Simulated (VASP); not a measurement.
Set up this calculation in VASP 6.6.1, as the native input.

* Task: single point
* Functional: r2SCAN
* Potentials or basis: VASP PAW PBE potentials, release 64 (Ta_pv)
* Cutoff: 550 eV
* k mesh: 6 × 6 × 6
* Occupations: gaussian, width 0.1 eV
* Spin: no spin polarisation
* Dipole correction: no
* Further INCAR settings: ALGO = Normal; EDIFF = 1e-06; NBANDS = 12

The system is Ta.

```
Ta
1.0
     1.48626    0.85809    2.42712
    -1.48626    0.85809    2.42712
     0.00000   -1.71619    2.42712
Ta
1
Direct
  0.00000 0.00000 0.00000
```

This isn't the form of Ta at room conditions, which is bcc.

One way to write it, as run:

POSCAR

```
Ta
1.0
    1.4862599465      0.8580925803      2.4271165786
   -1.4862599465      0.8580925803      2.4271165786
    0.0000000000     -1.7161851604      2.4271165786
Ta
1
Direct
    0.0000000000      0.0000000000      0.0000000000
```

INCAR.step1

```
SYSTEM = Ta
ALGO = Normal
EDIFF = 1E-5
ENCUT = 550
GGA = PE
GGA_COMPAT = .FALSE.
ISMEAR = 0
LASPH = .TRUE.
LCHARG = .FALSE.
LREAL = .FALSE.
LWAVE = .TRUE.
NBANDS = 12
NELM = 120
PREC = Accurate
SIGMA = 0.1
```

INCAR.step2

```
SYSTEM = Ta
ALGO = Normal
EDIFF = 1E-6
ENCUT = 550
GGA_COMPAT = .FALSE.
ISIF = 2
ISMEAR = 0
ISTART = 1
LASPH = .TRUE.
LCHARG = .FALSE.
LMIXTAU = .TRUE.
LREAL = .FALSE.
LWAVE = .FALSE.
METAGGA = R2SCAN
NBANDS = 12
NELM = 120
PREC = Accurate
SIGMA = 0.1
```

KPOINTS

```
k-points
0
G
  6 6 6
  0 0 0
```

Potentials or basis: VASP PAW PBE potentials, release 64 (Ta_pv).

The run is started by

```bash
$ cat potpaw_PBE.64/Ta_pv/POTCAR > POTCAR
$ cp INCAR.step1 INCAR
$ mpirun -np 1 vasp_std > vasp.out
$ cp INCAR.step2 INCAR
$ mpirun -np 1 vasp_std > vasp.out
```

Results of the run:

```
Pressure               : 0.5 GPa
Band gap on the k mesh : zero (an odd number of electrons rules out a gap without spin polarisation)
```

Caveat: the k points lie up to 0.43 Å⁻¹ apart, too coarse for converged energies and pressures of a metal; the PAW data sets were made with another functional, which shifts forces and pressure a little; spin-orbit coupling is left out, which moves the levels of the heavy elements.

It took 20 s on 1 thread of Intel Xeon 8481C, with other jobs on the host, peak memory 0.15 GiB.
